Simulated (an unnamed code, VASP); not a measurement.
**KBr: VASP beside the unnamed code**

```
Br K
1.0
     0.00000    3.30000    3.30000
     3.30000    0.00000    3.30000
     3.30000    3.30000    0.00000
Br K
1 1
Direct
  0.50000 0.50000 0.50000
  0.00000 0.00000 0.00000
```

Alike in both runs: task single point; functional PBE-based global hybrid with a share of 0.35 of exact exchange; k mesh 4 × 4 × 4; occupations fermi-dirac, width 0.05 eV; no spin polarisation.

|  | VASP | unnamed code |
| --- | --- | --- |
| version | VASP 6.6.1 | unnamed code |
| potentials or method | VASP PAW PBE potentials, release 64 (Br, K_sv) | unnamed-code PAW |
| plane-wave cutoff (eV) | 520 | 420 |
| valence electrons in the cell | 16 | 16 |

The unnamed code gave:

- gap on the k mesh at the Fermi level (eV): 7.09
- least direct gap on the mesh (eV): 7.09
- pressure (GPa): 0.3

Question: What did VASP give for the same quantities?

Answer: gap on the k mesh at the Fermi level (eV): 7.10; least direct gap on the mesh (eV): 7.10; pressure (GPa): 0.3.

VASP's potentials were made for PBE, not for PBE-based global hybrid.

Cost of the runs:

|  | VASP | unnamed code |
| --- | --- | --- |
| wall time | not given | 13 s |
| run on | 1 core | 1 thread |
| processor | AMD EPYC 9R45 (Zen 5) | Intel Xeon at 2.3 GHz |
| launch command | `mpirun -np 1 vasp_std > vasp.out` | `dft run input.yaml --threads 1 --pin off --max-ram 3584MiB --backend cpu --events-out ev --progress --plain --runs-dir out` |

Each run was timed once on a shared host, so it is rough. A run may also have computed things that aren't shown. The unnamed code was a development build.
